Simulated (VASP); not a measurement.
# SrTe (Pm-3m) in VASP: notebook, part 2 of 2

VASP 6.6.1.

## Step 3: Single point, PBE

Input file INCAR:

```
  PREC = Accurate
  ENCUT = 500
  EDIFF = 1E-6
  ISMEAR = 0
  SIGMA = 0.01
  LREAL = F
  LASPH = T
  NELM = 120
  ALGO = Normal
  ISIF = 2
  LWAVE = F
  LCHARG = T
  GGA = PE
  LELF = T
  LVHAR = T
  NBANDS = 15
  GGA_COMPAT = F
```

Input file KPOINTS:

```
regular mesh
0
Gamma
  4 4 4
```

Input file POSCAR:

```
SrTe
1.0
    4.0789691265      0.0000000000      0.0000000000
    0.0000000000      4.0789691265      0.0000000000
    0.0000000000      0.0000000000      4.0789691265
Sr Te
1 1
Direct
    0.0000000000      0.0000000000      0.0000000000
    0.5000000000      0.5000000000      0.5000000000
```

Potentials or basis: VASP PAW PBE potentials, release 64 (Sr_sv, Te).

Launch:

```sh
> cat potpaw_PBE.64/Sr_sv/POTCAR potpaw_PBE.64/Te/POTCAR > POTCAR
> mpirun -np 1 vasp_std > vasp.out
```

OUTCAR:

```text
PREC = Accurate
   ENCUT = 500
   EDIFF = 1E-6
   ISMEAR = 0
   LREAL = F
   LASPH = T
   NELM = 120
   ISIF = 2
   GGA = PE

 ion  position               nearest neighbor table
   1  0.000  0.000  0.000-   2 3.53   2 3.53   2 3.53   2 3.53   2 3.53   2 3.53   2 3.53   2 3.53

   2  0.500  0.500  0.500-   1 3.53   1 3.53   1 3.53   1 3.53   1 3.53   1 3.53   1 3.53   1 3.53

  LATTYP: Found a simple cubic cell.
 ALAT       =     4.0789691265

  Lattice vectors:

 A1 = (   4.0789691265,   0.0000000000,   0.0000000000)
 A2 = (   0.0000000000,   4.0789691265,   0.0000000000)
 A3 = (   0.0000000000,   0.0000000000,   4.0789691265)

Analysis of symmetry for initial positions (statically):
=====================================================================
 Subroutine PRICEL returns:
 Original cell was already a primitive cell.

 Routine SETGRP: Setting up the symmetry group for a
 simple cubic supercell.

 Subroutine GETGRP returns: Found 48 space group operations
 (whereof 48 operations were pure point group operations)
 out of a pool of 48 trial point group operations.

The static configuration has the point symmetry O_h .

Analysis of symmetry for dynamics (positions and initial velocities):
=====================================================================
 Subroutine PRICEL returns:
 Original cell was already a primitive cell.

 Routine SETGRP: Setting up the symmetry group for a
 simple cubic supercell.

 Subroutine GETGRP returns: Found 48 space group operations
 (whereof 48 operations were pure point group operations)
 out of a pool of 48 trial point group operations.

The dynamic configuration has the point symmetry O_h .

 Subroutine INISYM returns: Found 48 space group operations
 (whereof 48 operations are pure point group operations),
 and found     1 'primitive' translations

----------------------------------------------------------------------------------------

                                     Primitive cell

  volume of cell :      67.8658

  direct lattice vectors                    reciprocal lattice vectors
     4.078969126  0.000000000  0.000000000     0.245159983  0.000000000  0.000000000
     0.000000000  4.078969126  0.000000000     0.000000000  0.245159983  0.000000000
     0.000000000  0.000000000  4.078969126     0.000000000  0.000000000  0.245159983

  length of vectors
     4.078969126  4.078969126  4.078969126     0.245159983  0.245159983  0.245159983

  position of ions in fractional coordinates (direct lattice)
     0.000000000  0.000000000  0.000000000
     0.500000000  0.500000000  0.500000000

  ion indices of the primitive-cell ions
   primitive index   ion index
                 1           1
                 2           2

----------------------------------------------------------------------------------------

 KPOINTS: regular mesh

Automatic generation of k-mesh.
 Grid dimensions read from file:
 generate k-points for:    4    4    4

 Generating k-lattice:
[... 24 lines left out ...]
  0.500000  0.500000  0.000000      3.000000
  0.250000  0.250000  0.250000      8.000000
  0.500000  0.250000  0.250000     12.000000
  0.500000  0.500000  0.250000      6.000000
  0.500000  0.500000  0.500000      1.000000
   k-points           NKPTS =     10   k-points in BZ     NKDIM =     10   number of bands    NBANDS=     15
   number of dos      NEDOS =    301   number of ions     NIONS =      2
   total plane-waves  NPLWV =  27000
   dimension x,y,z NGX =    30 NGY =   30 NGZ =   30
   dimension x,y,z NGXF=    60 NGYF=   60 NGZF=   60
   ions per type =               1   1
   NGX,Y,Z   is equivalent  to a cutoff of  12.23, 12.23, 12.23 a.u.
   NGXF,Y,Z  is equivalent  to a cutoff of  24.45, 24.45, 24.45 a.u.
 SYSTEM =  unknown system
   PREC   = accura    normal or accurate (medium, high low for compatibility)
   ISTART =      0    job   : 0-new  1-cont  2-samecut
   ICHARG =      2    charge: 1-file 2-atom 10-const
   ISPIN  =      1    spin polarized calculation?
   LNONCOLLINEAR =      F non collinear calculations
   LSORBIT =      F    spin-orbit coupling
   LASPH  =      T    aspherical Exc in radial PAW
   ENCUT  =  500.0 eV  36.75 Ry    6.06 a.u.   7.44  7.44  7.44*2*pi/ulx,y,z
   NELM   =    120;   NELMIN=  2; NELMDL= -5     # of ELM steps
   EDIFF  = 0.1E-05   stopping-criterion for ELM
   LREAL  =      F    real-space projection
   EDIFFG = 0.1E-04   stopping-criterion for IOM
   NSW    =      0    number of steps for IOM
   IBRION =     -1    ionic relax: 0-MD 1-quasi-New 2-CG
   NFREE  =      0    steps in history (QN), initial steepest desc. (CG)
   ISIF   =      2    stress and relaxation
   ISYM   =      2    0-nonsym 1-usesym 2-fastsym
   POTIM  = 0.5000    time-step for ionic-motion
   TEBEG  =    0.0;   TEEND  =   0.0 temperature during run
   PSTRESS=    0.0 pullay stress
   NELECT =      16.0000    total number of electrons
   NUPDOWN=      -1.0000    fix difference up-down
   EMIN   =  10.00;   EMAX   =-10.00  energy-range for DOS
   EFERMI =   0.00;   METHOD = LEGACY
   ISMEAR =     0;   SIGMA  =   0.01  broadening in eV -4-tet -1-fermi 0-gaus
   EFERMI_NEDOS =   21; number of points for ismear=-14 and -15
   IALGO  =     38    algorithm
   IMIX   =      4    mixing-type and parameters
     AMIX     =   0.40;   BMIX     =  1.00
     AMIX_MAG =   1.60;   BMIX_MAG =  1.00
  volume/ion in A,a.u.               =      33.93       228.99
  Fermi-wavevector in a.u.,A,eV,Ry     =   1.011341  1.911158 13.916191  1.022811
  Thomas-Fermi vector in A             =   2.144385
   LORBIT       =      0    0 simple, 1 ext, 2 COOP (PROOUT), +10 PAW based schemes
   GGA     = PE    functional components
   LHFCALC =     F    Hartree Fock is set to
   AEXX    =    0.0000 exact exchange contribution
   IVDW    =     0    specifies the selected vdW correction
   LEPSILON=     F    determine dielectric tensor
   LRPA    =     F    only Hartree local field effects (RPA)
 non-spin polarized calculation
 Gauss-broadening in eV      SIGMA  =   0.01
  energy-cutoff  :      500.00
  volume of cell :       67.87
 maximum number of plane-waves:      1750
 NGX is ok and might be reduce to    30
   NGX = 15   NGY = 15   NGZ = 15

 number of electron      16.0000000 magnetization

 Free energy of the ion-electron system (eV)
  ---------------------------------------------------
  ext. energy  EPLUGINS =         0.00000000
  ---------------------------------------------------
  free energy    TOTEN  =        -7.72062338 eV

  energy without entropy =       -7.72062338  energy(sigma->0) =       -7.72062338

 E-fermi :   4.7339     XC(G=0):  -8.9623

 val. band max:        4.6074962019   @ k =   0.5000   0.5000   0.0000
 cond. band min:       5.0388813080   @ k =   0.5000   0.5000   0.0000
 fundamental gap:      0.4313851061
 Fermi energy:         4.7339009534

 k-point     1 :       0.0000    0.0000    0.0000
  band No.  band energies     occupation
      1     -31.4635      2.00000
      2     -13.3909      2.00000
      3     -13.3909      2.00000
      4     -13.3909      2.00000
      5      -6.4657      2.00000
      6       3.8779      2.00000
      7       3.8779      2.00000
      8       3.8779      2.00000
      9       5.4766      0.00000
     10       5.4766      0.00000
     11       6.3169      0.00000
     12       9.2006      0.00000
     13       9.2006      0.00000
     14       9.2006      0.00000
[... 149 lines left out ...]
      2     -13.5140      2.00000
      3     -13.5140      2.00000
      4     -13.5140      2.00000
      5      -5.0886      2.00000
      6       1.3072      2.00000
      7       1.3072      2.00000
      8       1.3072      2.00000
      9       7.9339      0.00000
     10       7.9339      0.00000
     11       7.9339      0.00000
     12      10.7977      0.00000
     13      10.7977      0.00000
     14      11.0197      0.00000
     15      11.0197      0.00000

------------------------ aborting loop because EDIFF is reached ----------------------------------------

  FORCE on cell =-STRESS in cart. coord.  units (eV):
  Direction    XX          YY          ZZ          XY          YZ          ZX
  --------------------------------------------------------------------------------------
  -------------------------------------------------------------------------------------
  Total        0.2315765      0.2315765      0.2315765     -0.0000000      0.0000000     -0.0000000
  in kB        5.4670589      5.4670589      5.4670589     -0.0000000      0.0000000     -0.0000000
  external PRESSURE =       5.4670589 kB  Pullay stress =       0.0000000 kB

 VOLUME and BASIS-vectors are now :
 -----------------------------------------------------------------------------
  energy-cutoff  :      500.00
  volume of cell :       67.87
      direct lattice vectors                 reciprocal lattice vectors
     4.078969126  0.000000000  0.000000000     0.245159983  0.000000000  0.000000000
     0.000000000  4.078969126  0.000000000     0.000000000  0.245159983  0.000000000
     0.000000000  0.000000000  4.078969126     0.000000000  0.000000000  0.245159983

 POSITION                                       TOTAL-FORCE (eV/Angst)
 -----------------------------------------------------------------------------------
      0.00000      0.00000      0.00000         0.000000      0.000000      0.000000
      2.03948      2.03948      2.03948         0.000000      0.000000      0.000000
 -----------------------------------------------------------------------------------
    total drift:                                0.000000     -0.000000     -0.000000

  FREE ENERGIE OF THE ION-ELECTRON SYSTEM (eV)
  ---------------------------------------------------
  free  energy   TOTEN  =        -7.7206233801 eV

  energy  without entropy=       -7.7206233801  energy(sigma->0) =       -7.72062338
```

stdout:

```text
POSCAR found type information on POSCAR SrTe
 POSCAR found :  2 types and       2 ions
 scaLAPACK will be used
 LDA part: xc-table for (Slater+PW92), standard interpolation
 POSCAR, INCAR and KPOINTS ok, starting setup
 FFT: planning ... GRIDC
 FFT: planning ... GRID_SOFT
 FFT: planning ... GRID
 WAVECAR not read
 entering main loop
```

It took 21 s on 1 thread of Intel Xeon 8259CL, shared host; peak memory 0.16 GiB.

What came out:

```yaml
Free_energy: -7.7206 eV
Pressure: 0.5 GPa
Band_gap_on_the_k_mesh: 0.43 eV
```

Levels at points of the mesh, in eV from the valence-band top:
```tsv
k point	band 5	band 6	band 7	band 8	band 9	band 10	band 11	band 12
(0.00, 0.00, 0.00)	-11.07	-0.73	-0.73	-0.73	0.87	0.87	1.71	4.59
(0.50, 0.00, 0.00)	-10.38	-4.31	-0.97	-0.97	1.79	4.15	4.91	4.93
(0.50, 0.50, 0.00)	-10.19	-2.99	-2.99	0.00	0.43	2.83	3.02	3.02
(0.50, 0.50, 0.50)	-9.70	-3.30	-3.30	-3.30	3.33	3.33	3.33	6.19
```

Caveat: the structure was generated, so it needn't be the stable form of SrTe; semilocal functionals underestimate gaps, and a narrow one can read as zero; spin-orbit coupling is left out, which moves the levels of the heavy elements.
